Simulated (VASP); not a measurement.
Input of a VASP 6.6.1 run:

The input INCAR:

```
PREC = Accurate
ENCUT = 520
EDIFF = 1E-8
ISMEAR = -1
SIGMA = 0.03
LREAL = False
LASPH = True
NELM = 80
ALGO = Normal
ISIF = 2
LWAVE = False
LCHARG = False
GGA = PS
LEFG = True
NBANDS = 20
```

File KPOINTS:

```
regular mesh
0
Gamma
  14 14 11
```

File POSCAR:

```
Ga
1.0
    1.4101245334     -4.1054710295      0.0000000000
    1.4101245334      4.1054710295      0.0000000000
   -0.1197535260      0.0000000000      3.3952393258
Ga
2
Direct
    0.8690000000      0.1310000000      0.2500000000
    0.1310000000      0.8690000000      0.7500000000
```

Potentials or basis: VASP PAW PBE potentials, release 64 (Ga_d).

Launch:

```console
$ cat potpaw_PBE.64/Ga_d/POTCAR > POTCAR
$ mpirun -np 1 vasp_std > vasp.out
```

Task: Predict the largest force.

Result: 0.152 eV/Å.

Task: Predict the pressure.

Result: -4.4 GPa.

Task: Predict the band gap on the k mesh.

Result: Zero (bands 13 and 14 overlap by 7.62 eV).

Stress tensor (GPa, compression positive):
```
-4.36  0.00 -0.05
 0.00 -4.33  0.00
-0.05  0.00 -4.42
```

Caveat: the cell stands under tension; without QUAD_EFG the Cq values of the log hold for a quadrupole moment of 1 mb, not for the nuclei; the PAW data sets were made with another functional, which shifts forces and pressure a little.

Timing: the VASP run behind this (2 atoms in its input) needed 10 min of wall time on one MPI rank of AMD EPYC (Zen 3). The host was shared with other jobs, which can slow a run.
